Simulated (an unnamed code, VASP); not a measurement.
**MoS2 in VASP and in the unnamed code**

```
Mo S
1.0
     1.60231    0.92510    6.20391
    -1.60231    0.92510    6.20391
     0.00000   -1.85019    6.20391
Mo S
1 2
Cartesian
  0.0000 0.0000 0.0000
  0.0000 0.0000 13.9290
  0.0000 0.0000 10.8860
```

Change from the starting cell: volume scaled by 1.04.

Alike in both runs: task single point; functional PBEsol; k mesh 13 × 13 × 13; occupations fermi-dirac, width 0.05 eV; no spin polarisation.

```csv
,VASP,unnamed code
version,VASP 6.6.1,unnamed code
potentials or method,"VASP PAW PBE potentials, release 64 (Mo_sv, S), cutoff 520 eV","all-electron LAPW, scalar-relativistic"
```

|  | VASP | unnamed code | unnamed code less VASP |
| --- | --- | --- | --- |
| pressure (GPa) | -1.9 | -1.8 | +0.03 |
| traceless stress, the component that is largest in VASP (GPa) | 4.51 | 4.52 | +0.009 |
| rms of the force components (eV/Å) | 0.148 | 0.148 | -0.0002 |

VASP's potentials were made for PBE, not for PBEsol. Atom by atom the forces differ by 0.000 eV/Å (rms over components). The unnamed code ran all-electron here, and VASP with PAW potentials.

Cost of the runs:

|  | VASP | unnamed code |
| --- | --- | --- |
| wall time | not given | 143 s |
| run on | 1 core | 1 thread |
| processor | AMD EPYC 9R14 (Zen 4) | Intel Xeon Platinum 8488C (Sapphire Rapids) |
| launch command | `mpirun -np 1 vasp_std > vasp.out` | `dft run input.yaml --threads 1 --pin off --max-ram 6144MiB --backend cpu --events-out ev --progress --plain --runs-dir out` |

Each time is that of a single run on a shared host, so it is rough. A time includes anything else that the run computed. The unnamed code was a development build.
